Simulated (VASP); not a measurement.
# Sb7S (Im-3m) in VASP: single point with PBE

Aim: the single point of Sb7S with PBE.

Program: VASP 6.6.1. These are calculated values, not measurements. Logs are shortened: lines on timing, memory, paths and dates and some standing lists are left out, and cuts for length are marked.

## Step 1: The cell of the first run

Symmetry: Im-3m, No. 229, cubic system. The conventional cell has a = 7.494 Å, b = 7.494 Å, c = 7.494 Å, α = 90.00°, β = 90.00°, γ = 90.00°. Within 4.3 Å of Sb (site symmetry 4/mmm) lie 12 Sb at 3.24 to 3.75 Å and 2 S at 3.75 Å. Within 4.3 Å of Sb (site symmetry -3m) lie 12 Sb at 3.24 to 3.75 Å and 2 S at 3.24 Å. Within 4.3 Å of S (site symmetry m-3m) lie 14 Sb at 3.24 to 3.75 Å.

The cell was generated, and may not be a known phase.

## Step 2: Single point, PBE

INCAR reads:

```
  PREC = Accurate
  ENCUT = 500
  EDIFF = 1E-6
  ISMEAR = 0
  SIGMA = 0.2
  LREAL = F
  LASPH = T
  NELM = 120
  ALGO = Normal
  ISIF = 2
  LWAVE = F
  LCHARG = T
  GGA = PE
  LELF = T
  LVHAR = T
  NBANDS = 30
  GGA_COMPAT = F
```

KPOINTS reads:

```
regular mesh
0
Gamma
  3 3 3
```

POSCAR reads:

```
Sb7S
1.0
   -3.7469825241      3.7469825241      3.7469825241
    3.7469825241     -3.7469825241      3.7469825241
    3.7469825241      3.7469825241     -3.7469825241
Sb S
7 1
Direct
    0.0000000000      0.5000000000      0.5000000000
    0.5000000000      0.5000000000      0.0000000000
    0.5000000000      0.0000000000      0.5000000000
    0.0000000000      0.0000000000      0.5000000000
    0.0000000000      0.5000000000      0.0000000000
    0.5000000000      0.0000000000      0.0000000000
    0.5000000000      0.5000000000      0.5000000000
    0.0000000000      0.0000000000      0.0000000000
```

Potentials or basis: VASP PAW PBE potentials, release 64 (Sb, S).

Launch:

```bash
cat potpaw_PBE.64/Sb/POTCAR potpaw_PBE.64/S/POTCAR > POTCAR
mpirun -np 1 vasp_std > vasp.out
```

OUTCAR:

```text
PREC = Accurate
   ENCUT = 500
   EDIFF = 1E-6
   ISMEAR = 0
   LREAL = F
   LASPH = T
   NELM = 120
   ISIF = 2
   GGA = PE

 ion  position               nearest neighbor table
   1  0.000  0.500  0.500-   4 3.24   5 3.24   6 3.24   7 3.24   5 3.24   4 3.24   7 3.24   6 3.24
                             2 3.75   2 3.75   3 3.75   3 3.75
   2  0.500  0.500  0.000-   4 3.24   5 3.24   6 3.24   7 3.24   7 3.24   6 3.24   5 3.24   4 3.24
                             3 3.75   1 3.75   1 3.75   3 3.75
   3  0.500  0.000  0.500-   4 3.24   5 3.24   6 3.24   7 3.24   6 3.24   7 3.24   4 3.24   5 3.24
                             2 3.75   1 3.75   1 3.75   2 3.75
   4  0.000  0.000  0.500-   1 3.24   2 3.24   3 3.24   8 3.24   8 3.24   1 3.24   3 3.24   2 3.24
                             7 3.75   5 3.75   5 3.75   6 3.75   7 3.75   6 3.75
   5  0.000  0.500  0.000-   1 3.24   2 3.24   3 3.24   8 3.24   1 3.24   8 3.24   2 3.24   3 3.24
                             7 3.75   4 3.75   4 3.75   7 3.75   6 3.75   6 3.75
   6  0.500  0.000  0.000-   1 3.24   2 3.24   3 3.24   8 3.24   3 3.24   2 3.24   8 3.24   1 3.24
                             7 3.75   7 3.75   4 3.75   4 3.75   5 3.75   5 3.75
   7  0.500  0.500  0.500-   1 3.24   2 3.24   3 3.24   8 3.24   2 3.24   3 3.24   1 3.24   8 3.24
                             6 3.75   6 3.75   4 3.75   5 3.75   4 3.75   5 3.75
   8  0.000  0.000  0.000-   4 3.24   5 3.24   6 3.24   7 3.24   4 3.24   5 3.24   6 3.24   7 3.24

  LATTYP: Found a body centered cubic cell.
 ALAT       =     7.4939650482

  Lattice vectors:

 A1 = (  -3.7469825241,   3.7469825241,   3.7469825241)
 A2 = (   3.7469825241,  -3.7469825241,   3.7469825241)
 A3 = (   3.7469825241,   3.7469825241,  -3.7469825241)

Analysis of symmetry for initial positions (statically):
=====================================================================
 Subroutine PRICEL returns:
 Original cell was already a primitive cell.

 Routine SETGRP: Setting up the symmetry group for a
 body centered cubic supercell.

 Subroutine GETGRP returns: Found 48 space group operations
 (whereof 48 operations were pure point group operations)
 out of a pool of 48 trial point group operations.

The static configuration has the point symmetry O_h .

Analysis of symmetry for dynamics (positions and initial velocities):
=====================================================================
 Subroutine PRICEL returns:
 Original cell was already a primitive cell.

 Routine SETGRP: Setting up the symmetry group for a
 body centered cubic supercell.

 Subroutine GETGRP returns: Found 48 space group operations
[... 100 lines left out ...]
   ISIF   =      2    stress and relaxation
   ISYM   =      2    0-nonsym 1-usesym 2-fastsym
   POTIM  = 0.5000    time-step for ionic-motion
   TEBEG  =    0.0;   TEEND  =   0.0 temperature during run
   PSTRESS=    0.0 pullay stress
   NELECT =      41.0000    total number of electrons
   NUPDOWN=      -1.0000    fix difference up-down
   EMIN   =  10.00;   EMAX   =-10.00  energy-range for DOS
   EFERMI =   0.00;   METHOD = LEGACY
   ISMEAR =     0;   SIGMA  =   0.20  broadening in eV -4-tet -1-fermi 0-gaus
   EFERMI_NEDOS =   21; number of points for ismear=-14 and -15
   IALGO  =     38    algorithm
   IMIX   =      4    mixing-type and parameters
     AMIX     =   0.40;   BMIX     =  1.00
     AMIX_MAG =   1.60;   BMIX_MAG =  1.00
  volume/ion in A,a.u.               =      26.30       177.51
  Fermi-wavevector in a.u.,A,eV,Ry     =   0.949076  1.793494 12.255390  0.900746
  Thomas-Fermi vector in A             =   2.077325
   LORBIT       =      0    0 simple, 1 ext, 2 COOP (PROOUT), +10 PAW based schemes
   GGA     = PE    functional components
   LHFCALC =     F    Hartree Fock is set to
   AEXX    =    0.0000 exact exchange contribution
   IVDW    =     0    specifies the selected vdW correction
   LEPSILON=     F    determine dielectric tensor
   LRPA    =     F    only Hartree local field effects (RPA)
 non-spin polarized calculation
 Gauss-broadening in eV      SIGMA  =   0.20
  energy-cutoff  :      500.00
  volume of cell :      210.43
 maximum number of plane-waves:      5425
   NGX = 23   NGY = 23   NGZ = 23

 number of electron      40.9999995 magnetization

 Free energy of the ion-electron system (eV)
  ---------------------------------------------------
  ext. energy  EPLUGINS =         0.00000000
  ---------------------------------------------------
  free energy    TOTEN  =       -30.84422500 eV

  energy without entropy =      -30.70626372  energy(sigma->0) =      -30.77524436

 E-fermi :   7.7408     XC(G=0): -10.1592

 val. band max:        7.6793463154   @ k =   0.3333   0.0000   0.0000
 cond. band min:       7.8691684689   @ k =   0.3333   0.3333   0.0000
 fundamental gap:      0.1898221535
 Fermi energy:         7.7407882305

 k-point     1 :       0.0000    0.0000    0.0000
  band No.  band energies     occupation
      1      -5.2654      2.00000
      2      -3.4302      2.00000
      3      -0.7999      2.00000
      4      -0.7999      2.00000
      5      -0.7750      2.00000
      6      -0.7750      2.00000
[... 121 lines left out ...]
     29      10.1341      0.00000
     30      10.2487      0.00000

------------------------ aborting loop because EDIFF is reached ----------------------------------------

  FORCE on cell =-STRESS in cart. coord.  units (eV):
  Direction    XX          YY          ZZ          XY          YZ          ZX
  --------------------------------------------------------------------------------------
  -------------------------------------------------------------------------------------
  Total       -0.5116430     -0.5116430     -0.5116430      0.0000000     -0.0000000      0.0000000
  in kB       -3.8955845     -3.8955845     -3.8955845      0.0000000     -0.0000000      0.0000000
  external PRESSURE =      -3.8955845 kB  Pullay stress =       0.0000000 kB

 VOLUME and BASIS-vectors are now :
 -----------------------------------------------------------------------------
  energy-cutoff  :      500.00
  volume of cell :      210.43
      direct lattice vectors                 reciprocal lattice vectors
    -3.746982524  3.746982524  3.746982524     0.000000000  0.133440708  0.133440708
     3.746982524 -3.746982524  3.746982524     0.133440708  0.000000000  0.133440708
     3.746982524  3.746982524 -3.746982524     0.133440708  0.133440708  0.000000000

 POSITION                                       TOTAL-FORCE (eV/Angst)
 -----------------------------------------------------------------------------------
      3.74698      0.00000      0.00000        -0.000000      0.000000     -0.000000
      0.00000      0.00000      3.74698         0.000000      0.000000      0.000000
      0.00000      3.74698      0.00000         0.000000     -0.000000      0.000000
      1.87349      1.87349     -1.87349        -0.000000     -0.000000     -0.000000
      1.87349     -1.87349      1.87349         0.000000      0.000000      0.000000
     -1.87349      1.87349      1.87349         0.000000     -0.000000     -0.000000
      1.87349      1.87349      1.87349         0.000000      0.000000     -0.000000
      0.00000      0.00000      0.00000         0.000000     -0.000000      0.000000
 -----------------------------------------------------------------------------------
    total drift:                                0.000000      0.000000     -0.000000

  FREE ENERGIE OF THE ION-ELECTRON SYSTEM (eV)
  ---------------------------------------------------
  free  energy   TOTEN  =       -30.8442250033 eV

  energy  without entropy=      -30.7062637176  energy(sigma->0) =      -30.77524436
```

It took 52 s on 1 thread of Intel Xeon (Emerald Rapids), shared host; peak memory 0.31 GiB.

What came out:

- Free energy: -30.8442 eV
- Pressure: -0.4 GPa
- Band gap on the k mesh: zero (an odd number of electrons rules out a gap without spin polarisation)

Levels at points of the mesh, in eV from the Fermi level:
| k point | band 17 | band 18 | band 19 | band 20 | band 21 | band 22 | band 23 | band 24 |
| --- | --- | --- | --- | --- | --- | --- | --- | --- |
| (0.00, 0.00, 0.00) | -1.95 | 0.73 | 0.73 | 0.73 | 2.00 | 2.00 | 2.45 | 3.45 |

Caveat: the k points lie up to 0.40 Å⁻¹ apart, too coarse for converged energies and pressures of a metal; spin-orbit coupling is left out, which moves the levels of the heavy elements; an odd number of electrons without spin polarisation forces a metal; a magnetic or distorted state may lie lower.

The gap in the log of VASP goes by the Fermi energy; the results here count the filled bands.